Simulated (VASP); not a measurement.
Sn8O15 (a cell with a defect), 23 atoms in the cell. The cell holds a defect, 23 atoms: a = 6.827 Å, b = 6.827 Å, c = 6.476 Å, α = 90.00°, β = 90.00°, γ = 90.00°. 

* Program: VASP 6.6.1
* Task: single point
* Functional: LDA
* Potentials or basis: VASP PAW LDA potentials, release 64 (Sn_d, O)
* Cutoff: 520 eV
* k mesh: 1 × 1 × 1, shifted
* Occupations: fermi-dirac, width 0.01 eV
* Spin: no spin polarisation
* Dipole correction: no
* Further INCAR settings: ALGO = Normal; EDIFF = 1e-06; NBANDS = 118

Potentials or basis: VASP PAW LDA potentials, release 64 (Sn_d, O).

Launch:

```bash
$ cat potpaw_LDA.64/Sn_d/POTCAR potpaw_LDA.64/O/POTCAR > POTCAR
$ mpirun -np 1 vasp_std > vasp.out
```

Hardware: 1 thread of Intel(R) Xeon(R) Platinum 8175M CPU @ 2.50GHz (Skylake/Cascade Lake), on a shared host.

**Question.** Estimate the wall time of this run.

**Answer.** Run time: 6.3 min on 1 thread of Intel(R) Xeon(R) Platinum 8175M CPU @ 2.50GHz (Skylake/Cascade Lake), on a shared host, peak memory 0.33 GiB. Counts: scf iterations 15, k points 4.
